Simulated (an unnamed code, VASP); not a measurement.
TiCo: VASP beside the unnamed code

```
Ti Co
1.0
     2.98611    0.00000    0.00000
     0.00000    3.16528    0.00000
     0.00000    0.00000    2.98611
Ti Co
1 1
Direct
  0.00000 0.00000 0.00000
  0.50000 0.50000 0.50000
```

Change from the starting cell: strain +0.0600 x Voigt [0, 1, 0, 0, 0, 0], atoms carried along.

Alike in both runs: task single point; functional PBE; k mesh 16 × 16 × 16; occupations gaussian, width 0.15 eV; collinear spin.

|  | VASP | unnamed code |
| --- | --- | --- |
| version | VASP 6.6.1 | unnamed code |
| potentials or method | VASP PAW PBE potentials, release 64 (Ti_sv, Co) | scalar-relativistic, plane waves, PAW |
| plane-wave cutoff (eV) | 520 | 420 |
| valence electrons in the cell | 21 | 29 |

```csv
,VASP,unnamed code,unnamed code less VASP
gap on the k mesh at the Fermi level (eV),none,none,-
pressure (GPa),-9.1,-8.7,+0.39
"traceless stress, the component that is largest in VASP (GPa)",-4.29,-4.53,-0.240
net moment per atom (μB),0.42,0.43,+0.011
size of the moment on the site where the two differ most (μB),0.99,1.03,+0.046
```

Site moments also hang on the region over which each program counts them. A gap of «none» marks a metal or a gap that the smearing closes. With one functional, cell and mesh, what is left measures potentials, basis and numerics. VASP's potentials hold 21 valence electrons a cell and the unnamed code's 29, so a difference there can come from the potentials and not from the codes.

Cost of the runs:

|  | VASP | unnamed code |
| --- | --- | --- |
| wall time | not given | 40 s |
| run on | 1 core | 1 thread |
| processor | Intel Xeon Platinum 8488C (Sapphire Rapids) | Intel Xeon Platinum 8259CL (Skylake/Cascade Lake) |
| launch command | `mpirun -np 1 vasp_std > vasp.out` | `dft run input.yaml --threads 1 --pin off --max-ram 2560MiB --backend cpu --events-out ev --progress --plain --runs-dir out` |

Each run was timed once on a shared host, so it is rough. A time includes anything else that the run computed. The unnamed code was a development build.
